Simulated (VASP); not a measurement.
The system is MgO.

```
CELL_PARAMETERS angstrom
0.00000 2.15871 2.15871
2.15871 0.00000 2.15871
2.15871 2.15871 0.00000
ATOMIC_POSITIONS crystal
Mg 0.00000 0.00000 0.00000
O 0.50000 0.50000 0.50000
```

Base run:

```yaml
Program: VASP 6.6.1
Functional: PBE
Dispersion: D4
Potentials_or_basis: VASP PAW PBE potentials, release 64 (Mg, O)
Cutoff: 600 eV
k_mesh: 7 × 7 × 7
Occupations: fermi-dirac, width 0.1 eV
Spin: no spin polarisation
```

Its results: band gap on the k mesh 4.04 eV; pressure -9.7 GPa.

**Question.** The run is repeated on the same cell with these changes: dispersion from D4 to none; further incar settings from ALGO = Normal; EDIFF = 1e-06; NBANDS = 11; ISYM = 0 to ALGO = Normal; EDIFF = 1e-06; NBANDS = 11. What comes out?

**Answer.** Band gap on the k mesh 4.04 eV; pressure -7.1 GPa.

Caveats: the cell stands under tension.

Wall-clock times with 2 atoms in the input: PBE single point, 6.1 s; PBE+D4 single point, 12 s. They ran on one MPI rank of Intel Xeon 8481C. This isn't a like-for-like benchmark. The hosts were shared with other jobs, which can slow a run.
